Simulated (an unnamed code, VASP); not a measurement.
## BaO in VASP and in the unnamed code

```xyz
2
Lattice="0.0000 2.8039 2.8039 2.8039 0.0000 2.8039 2.8039 2.8039 0.0000" Properties=species:S:1:pos:R:3 pbc="T T T"
Ba    0.0000    0.0000    0.0000
O     2.8039    2.8039    2.8039
```

Change from the starting cell: volume scaled by 1.06, PAW files.

Alike in both runs: task electric field gradients; functional PBE; k mesh 8 × 8 × 8; occupations fermi-dirac, width 0.02 eV; no spin polarisation.

|  | VASP | unnamed code |
| --- | --- | --- |
| version | VASP 6.6.1 | unnamed code |
| potentials or method | VASP PAW PBE potentials, release 64 (Ba_sv, O_h) | PAW with the unnamed code's default frozen-core files, scalar-relativistic |
| plane-wave cutoff (eV) | 1000 | 420 |
| valence electrons in the cell | 16 | 16 |

The unnamed code gave:

```
gap on the k mesh at the Fermi level (eV) : 2.16
```

Question: What did VASP give for the same quantities?

Answer: gap on the k mesh at the Fermi level (eV): 2.10.

Neither program's run includes spin-orbit coupling.

Run times:

- unnamed code: 3.6 s of wall time on 1 thread of an Intel Xeon Platinum 8375C (Ice Lake), started by `dft run input.yaml --threads 1 --pin off --max-ram 3072MiB --backend cpu --events-out ev --progress --plain --runs-dir out`.

Each run was timed once on a shared host, so it is rough. A run may also have computed things that aren't shown. The unnamed code was a development build. These times show the scale of the cost.
